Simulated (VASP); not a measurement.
# Tm2GeF2 in VASP: single point with PBE

Aim: the single point of Tm2GeF2 with PBE.

Everything below comes from runs of VASP 6.6.1. Logs are shortened: lines on timing, memory, paths and dates and some standing lists are left out, and cuts for length are marked.

### Step 1. The cell of the first run

The typed cell holds 10 atoms: a = 5.145 Å, b = 5.145 Å, c = 6.794 Å, α = 91.33°, β = 112.25°, γ = 86.51°.

### Step 2. Single point, PBE

The input, INCAR:

```
SYSTEM = Tm2GeF2
ALGO = Normal ; EDIFF = 1E-6
ENCUT = 600 ; GGA = PE
GGA_COMPAT = .False. ; ISIF = 2
ISMEAR = 0 ; LASPH = .True.
LCHARG = .False. ; LMAXMIX = 6
LREAL = .False. ; LWAVE = .False.
NBANDS = 57 ; NELM = 200
PREC = Accurate ; SIGMA = 0.2
```

The input, KPOINTS:

```
k-points
0
Gamma
  4 4 4
  0 0 0
```

The input, POSCAR:

```
Tm2GeF2
1.0
   -3.5253984680      3.7468644309      0.0005170344
    3.5257282048      3.7467484406      0.0013322832
    1.7628923876     -1.8726080975     -6.2882103783
Tm Ge F
4 2 4
Direct
    0.3709630225      0.0000182046      0.7419697425
    0.8709786134      0.5000079730      0.7419693311
    0.6290331465      0.0000103401      0.2580203518
    0.1290373539      0.4999823359      0.2580350486
    0.9999931122     -0.0000108732      1.0000194154
    0.5000038566      0.4999993376      1.0000157933
   -0.0020909348      0.2500339320      0.4958682477
    0.4979620478      0.7499731624      0.4958616165
    0.5020805350      0.2499585203      0.5041161255
    1.0020392467      0.7500270673      0.5041243275
```

Potentials or basis: VASP PAW PBE potentials, release 64 (Tm_3, Ge_d, F), 4f in core.

Command:

```console
> cat potpaw_PBE.64/Tm_3/POTCAR potpaw_PBE.64/Ge_d/POTCAR potpaw_PBE.64/F/POTCAR > POTCAR
> mpirun -np 1 vasp_std > vasp.out
```

OUTCAR:

```text
SYSTEM = Tm2GeF2
   EDIFF = 1E-6
   ENCUT = 600
   GGA = PE
   ISIF = 2
   ISMEAR = 0
   LASPH = .True.
   LREAL = .False.
   NELM = 200
   PREC = Accurate

 ion  position               nearest neighbor table
   1  0.371  0.000  0.742-   7 2.35   8 2.35  10 2.40   9 2.40   6 3.04   5 3.04   5 3.04   6 3.04
                             3 3.24   2 3.53   2 3.53   2 3.75   2 3.75
   2  0.871  0.500  0.742-   7 2.35   8 2.35   9 2.40  10 2.40   5 3.04   6 3.04   6 3.04   5 3.04
                             4 3.24   1 3.53   1 3.53   1 3.75   1 3.75
   3  0.629  0.000  0.258-   9 2.35  10 2.35   7 2.40   8 2.40   5 3.04   6 3.04   5 3.04   6 3.04
                             1 3.24   4 3.53   4 3.53   4 3.75   4 3.75
   4  0.129  0.500  0.258-  10 2.35   9 2.35   8 2.40   7 2.40   5 3.04   6 3.04   6 3.04   5 3.04
                             2 3.24   3 3.53   3 3.53   3 3.75   3 3.75
   5  1.000  1.000  0.000-   3 3.04   4 3.04   2 3.04   3 3.04   1 3.04   1 3.04   4 3.04   2 3.04

   6  0.500  0.500  0.000-   3 3.04   1 3.04   4 3.04   2 3.04   4 3.04   2 3.04   3 3.04   1 3.04

   7  0.998  0.250  0.496-   2 2.35   1 2.35   3 2.40   4 2.40
   8  0.498  0.750  0.496-   2 2.35   1 2.35   4 2.40   3 2.40
   9  0.502  0.250  0.504-   3 2.35   4 2.35   2 2.40   1 2.40
  10  0.002  0.750  0.504-   3 2.35   4 2.35   1 2.40   2 2.40

  LATTYP: Found a triclinic cell.
 ALAT       =    14.9461979100
 B/A-ratio  =     0.4717672523
 C/A-ratio  =     0.9794131963
 COS(alpha) =     0.0000588216
 COS(beta)  =     0.5539072469
 COS(gamma) =     0.8256180398

  Lattice vectors:

 A1 = (  12.3390312212,  -5.6212367546,   6.2879915583)
 A2 = (   7.0511266728,  -0.0001159903,   0.0008152488)
 A3 = (  -0.0007160440,  -7.4952611074,  12.5740544046)

Analysis of symmetry for initial positions (statically):
=====================================================================
 Subroutine PRICEL returns:
 Original cell was already a primitive cell.

 Routine SETGRP: Setting up the symmetry group for a
 triclinic supercell.

 Subroutine GETGRP returns: Found  1 space group operations
 (whereof  1 operations were pure point group operations)
 out of a pool of  2 trial point group operations.

The static configuration has the point symmetry C_1 .

Analysis of symmetry for dynamics (positions and initial velocities):
=====================================================================
 Subroutine PRICEL returns:
 Original cell was already a primitive cell.

 Routine SETGRP: Setting up the symmetry group for a
 triclinic supercell.

 Subroutine GETGRP returns: Found  1 space group operations
 (whereof  1 operations were pure point group operations)
 out of a pool of  2 trial point group operations.

The dynamic configuration has the point symmetry C_1 .

 Subroutine INISYM returns: Found  1 space group operations
 (whereof  1 operations are pure point group operations),
 and found     1 'primitive' translations

----------------------------------------------------------------------------------------

                                     Primitive cell

  volume of cell :     166.1227

  direct lattice vectors                    reciprocal lattice vectors
    -3.525398468  3.746864431  0.000517034    -0.141809919  0.133472840 -0.079504011
     3.525728205  3.746748441  0.001332283     0.141823499  0.133440733  0.000021846
     1.762892388 -1.872608097 -6.288210378     0.000018388  0.000039247 -0.159034291

  length of vectors
     5.144650395  5.144792029  6.793823696     0.210347189  0.194731443  0.159034297

  position of ions in fractional coordinates (direct lattice)
     0.370963022  0.000018205  0.741969742
     0.870978613  0.500007973  0.741969331
     0.629033146  0.000010340  0.258020352
     0.129037354  0.499982336  0.258035049
     0.999993112  0.999989127  0.000019415
     0.500003857  0.499999338  0.000015793
     0.997909065  0.250033932  0.495868248
     0.497962048  0.749973162  0.495861617
     0.502080535  0.249958520  0.504116125
     0.002039247  0.750027067  0.504124328

  ion indices of the primitive-cell ions
   primitive index   ion index
                 1           1
                 2           2
                 3           3
                 4           4
                 5           5
                 6           6
                 7           7
                 8           8
                 9           9
                10          10

----------------------------------------------------------------------------------------

 KPOINTS: k-points

Automatic generation of k-mesh.
 Grid dimensions read from file:
 generate k-points for:    4    4    4

 Generating k-lattice:

  Cartesian coordinates                     Fractional coordinates (reciprocal lattice)
    -0.035452480  0.033368210 -0.019876003     0.250000000 -0.000000000 -0.000000000
     0.035455875  0.033360183  0.000005461     0.000000000  0.250000000 -0.000000000
     0.000004597  0.000009812 -0.039758573     0.000000000 -0.000000000  0.250000000

  Length of vectors
     0.052586797  0.048682861  0.039758574

  Shift w.r.t. Gamma in fractional coordinates (k-lattice)
     0.000000000  0.000000000  0.000000000

 Subroutine IBZKPT returns following result:
 ===========================================

 Found     36 irreducible k-points:

 Following reciprocal coordinates:
            Coordinates               Weight
  0.000000  0.000000  0.000000      1.000000
  0.250000  0.000000  0.000000      2.000000
  0.500000  0.000000  0.000000      1.000000
 -0.000000  0.250000  0.000000      2.000000
  0.250000  0.250000  0.000000      2.000000
  0.500000  0.250000  0.000000      2.000000
[... 16 lines left out ...]
 -0.000000 -0.250000  0.250000      2.000000
  0.250000 -0.250000  0.250000      2.000000
 [... further k-points ...]
   k-points           NKPTS =     36   k-points in BZ     NKDIM =     36   number of bands    NBANDS=     57
   number of dos      NEDOS =    301   number of ions     NIONS =     10
   total plane-waves  NPLWV =  95256
   dimension x,y,z NGX =    42 NGY =   42 NGZ =   54
   dimension x,y,z NGXF=    84 NGYF=   84 NGZF=  108
   ions per type =               4   2   4
   NGX,Y,Z   is equivalent  to a cutoff of  13.57, 13.57, 13.21 a.u.
   NGXF,Y,Z  is equivalent  to a cutoff of  27.14, 27.14, 26.43 a.u.
 SYSTEM =  Tm2GeF2
   PREC   = accura    normal or accurate (medium, high low for compatibility)
   ISTART =      0    job   : 0-new  1-cont  2-samecut
   ICHARG =      2    charge: 1-file 2-atom 10-const
   ISPIN  =      1    spin polarized calculation?
   LNONCOLLINEAR =      F non collinear calculations
   LSORBIT =      F    spin-orbit coupling
   LASPH  =      T    aspherical Exc in radial PAW
   ENCUT  =  600.0 eV  44.10 Ry    6.64 a.u.  10.28 10.28 13.57*2*pi/ulx,y,z
   NELM   =    200;   NELMIN=  2; NELMDL= -5     # of ELM steps
   EDIFF  = 0.1E-05   stopping-criterion for ELM
   LREAL  =      F    real-space projection
   EDIFFG = 0.1E-04   stopping-criterion for IOM
   NSW    =      0    number of steps for IOM
   IBRION =     -1    ionic relax: 0-MD 1-quasi-New 2-CG
   NFREE  =      0    steps in history (QN), initial steepest desc. (CG)
   ISIF   =      2    stress and relaxation
   ISYM   =      2    0-nonsym 1-usesym 2-fastsym
   POTIM  = 0.5000    time-step for ionic-motion
   TEBEG  =    0.0;   TEEND  =   0.0 temperature during run
   PSTRESS=    0.0 pullay stress
   NELECT =      92.0000    total number of electrons
   NUPDOWN=      -1.0000    fix difference up-down
   EMIN   =  10.00;   EMAX   =-10.00  energy-range for DOS
   EFERMI =   0.00;   METHOD = LEGACY
   ISMEAR =     0;   SIGMA  =   0.20  broadening in eV -4-tet -1-fermi 0-gaus
   EFERMI_NEDOS =   21; number of points for ismear=-14 and -15
   IALGO  =     38    algorithm
   IMIX   =      4    mixing-type and parameters
     AMIX     =   0.40;   BMIX     =  1.00
     AMIX_MAG =   1.60;   BMIX_MAG =  1.00
  volume/ion in A,a.u.               =      16.61       112.11
  Fermi-wavevector in a.u.,A,eV,Ry     =   1.344398  2.540543 24.591242  1.807405
  Thomas-Fermi vector in A             =   2.472395
   LORBIT       =      0    0 simple, 1 ext, 2 COOP (PROOUT), +10 PAW based schemes
   GGA     = PE    functional components
   LHFCALC =     F    Hartree Fock is set to
   AEXX    =    0.0000 exact exchange contribution
   IVDW    =     0    specifies the selected vdW correction
   LEPSILON=     F    determine dielectric tensor
   LRPA    =     F    only Hartree local field effects (RPA)
 non-spin polarized calculation
 Gauss-broadening in eV      SIGMA  =   0.20
  energy-cutoff  :      600.00
  volume of cell :      166.12
 maximum number of plane-waves:      5564
 NGX is ok and might be reduce to    42
   NGX = 21   NGY = 21   NGZ = 27

 number of electron      91.9999986 magnetization

 Free energy of the ion-electron system (eV)
  ---------------------------------------------------
  ext. energy  EPLUGINS =         0.00000000
  ---------------------------------------------------
  free energy    TOTEN  =       -58.66034351 eV

  energy without entropy =      -58.61053068  energy(sigma->0) =      -58.63543710

 E-fermi :   5.5942     XC(G=0): -10.8604

 val. band max:        5.5547340195   @ k =   0.0000   0.0000   0.2500
 cond. band min:       5.5980725357   @ k =   0.2500   0.2500   0.0000
 fundamental gap:      0.0433385161
 Fermi energy:         5.5941832408

 k-point     1 :       0.0000    0.0000    0.0000
  band No.  band energies     occupation
      1     -22.6602      2.00000
      2     -22.2292      2.00000
      3     -22.2155      2.00000
      4     -21.2257      2.00000
      5     -21.1576      2.00000
      6     -21.1261      2.00000
[... 1429 lines left out ...]
     56       8.8748      0.00000
     57       9.0449      0.00000

 [... further k-points ...]

------------------------ aborting loop because EDIFF is reached ----------------------------------------

  FORCE on cell =-STRESS in cart. coord.  units (eV):
  Direction    XX          YY          ZZ          XY          YZ          ZX
  --------------------------------------------------------------------------------------
  -------------------------------------------------------------------------------------
  Total        0.5002109      0.2302382      0.4264985     -0.0058324     -0.0115783      0.0036911
  in kB        4.8243047      2.2205420      4.1133823     -0.0562510     -0.1116678      0.0355985
  external PRESSURE =       3.7194097 kB  Pullay stress =       0.0000000 kB

 VOLUME and BASIS-vectors are now :
 -----------------------------------------------------------------------------
  energy-cutoff  :      600.00
  volume of cell :      166.12
      direct lattice vectors                 reciprocal lattice vectors
    -3.525398468  3.746864431  0.000517034    -0.141809919  0.133472840 -0.079504011
     3.525728205  3.746748441  0.001332283     0.141823499  0.133440733  0.000021846
     1.762892388 -1.872608097 -6.288210378     0.000018388  0.000039247 -0.159034291

 POSITION                                       TOTAL-FORCE (eV/Angst)
 -----------------------------------------------------------------------------------
      0.00028      0.00060     -4.66547        -0.000615      0.000131      0.032635
      0.00036      3.74743     -4.66454         0.000592      0.000263      0.031778
     -1.76269      1.87377     -1.62216        -0.000476     -0.001196     -0.032455
      1.76278      1.87359     -1.62185         0.000384     -0.000059     -0.032486
      0.00035      7.49351      0.00173        -0.000134      0.000478      0.000880
      0.00018      3.74679      0.00083         0.000049      0.000227      0.001022
     -1.76231      3.74728     -3.11727        -0.001145      0.000522      0.023669
      1.76284      3.74720     -3.11683         0.001001     -0.000906      0.023503
     -0.00005      1.87375     -3.16940         0.001300     -0.000271     -0.024412
      3.52592      1.87378     -3.16904        -0.000957      0.000811     -0.024133
 -----------------------------------------------------------------------------------
    total drift:                               -0.000006      0.000005      0.000027

  FREE ENERGIE OF THE ION-ELECTRON SYSTEM (eV)
  ---------------------------------------------------
  free  energy   TOTEN  =       -58.6603435133 eV

  energy  without entropy=      -58.6105306811  energy(sigma->0) =      -58.63543710
```

Wall time 4.3 min (1 thread of Intel Xeon 6975P-C (Granite Rapids), shared host); peak memory 0.5 GiB.

Results:

| Property | Result |
| --- | --- |
| Free energy | -58.6603 eV |
| Pressure | 0.4 GPa |
| Largest force | 0.033 eV/Å |
| Band gap on the k mesh | zero (bands 46 and 47 overlap by 0.39 eV) |

Forces in eV/Å, atoms in the order of the input:
```
Tm  -0.001  0.000  0.033
Tm   0.001  0.000  0.032
Tm   0.000 -0.001 -0.032
Tm   0.000  0.000 -0.032
Ge   0.000  0.000  0.001
Ge   0.000  0.000  0.001
F   -0.001  0.001  0.024
F    0.001 -0.001  0.024
F    0.001  0.000 -0.024
F   -0.001  0.001 -0.024
```

Levels at points of the mesh, in eV from the Fermi level:
```tsv
k point	band 42	band 43	band 44	band 45	band 46	band 47	band 48	band 49	band 50	band 51
(0.00, 0.00, 0.00)	-3.40	-2.79	-2.35	-0.47	-0.36	0.10	0.51	0.66	0.70	2.06
(0.50, 0.00, 0.00)	-2.55	-2.34	-2.34	-2.07	-2.07	0.64	0.64	1.62	1.62	1.76
(0.00, 0.50, 0.00)	-2.56	-2.26	-2.26	-2.18	-2.18	0.67	0.67	1.36	1.36	1.64
(0.50, 0.50, 0.00)	-4.13	-1.57	-1.33	-0.43	0.04	0.37	0.44	0.47	0.82	1.67
(0.00, 0.00, 0.50)	-3.57	-3.40	-2.35	-0.55	-0.42	-0.32	0.10	0.54	1.96	2.36
(0.50, 0.00, 0.50)	-2.55	-2.34	-2.34	-2.07	-2.07	0.64	0.64	1.62	1.62	1.76
(0.00, 0.50, 0.50)	-2.53	-2.36	-2.36	-2.03	-2.03	0.63	0.63	1.39	1.39	2.22
(0.50, 0.50, 0.50)	-4.13	-1.57	-1.33	-0.43	0.04	0.37	0.44	0.47	0.83	1.67
```

Caveat: spin-orbit coupling is left out, which moves the levels of the heavy elements; the 4f electrons are frozen in the core, so they carry no moment and show no levels; the run has no spin polarisation.
